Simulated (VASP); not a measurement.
CaSe:

```
Ca Se
1.0
     5.00560    0.00000    0.00000
    -2.50280    4.33497    0.00000
     0.00000    0.00000    5.87573
Ca Se
2 2
Direct
  0.33333 0.66667 0.93750
  0.66667 0.33333 0.43750
  0.33333 0.66667 0.43750
  0.66667 0.33333 0.93750
```

Base run:

```yaml
Program: VASP 6.6.1
Functional: r2SCAN
Potentials_or_basis: VASP PAW PBE potentials, release 64 (Ca_sv, Se)
Cutoff: 520 eV
k_mesh: 6 × 6 × 4
Occupations: fermi-dirac, width 0.02 eV
Spin: no spin polarisation
```

Its results: band gap on the k mesh 2.89 eV (least direct gap 3.04 eV); pressure 0.2 GPa.

**Question.** The run is repeated on the same cell with these changes: functional from r2SCAN to PBE; further incar settings from ALGO = Normal; EDIFF = 1e-06; NBANDS = 24 to ALGO = Normal; EDIFF = 1e-07; NBANDS = 24. What comes out?

**Answer.** Band gap on the k mesh 2.44 eV (least direct gap 2.57 eV); pressure 0.6 GPa.

Caveats: the structure was generated, so it needn't be the stable form of CaSe; the PAW data sets were made with another functional, which shifts forces and pressure a little (at least some runs).

A k mesh can miss the band edges.

Wall times with 4 atoms in the input: PBE single point, 43 s; r2SCAN single point, 2 min. They ran on one MPI rank of Intel Xeon 6975P-C (Granite Rapids). Launch command: `mpirun -np 1 vasp_std > vasp.out`. Each time covers all that its run computed. The hosts were shared with other jobs.
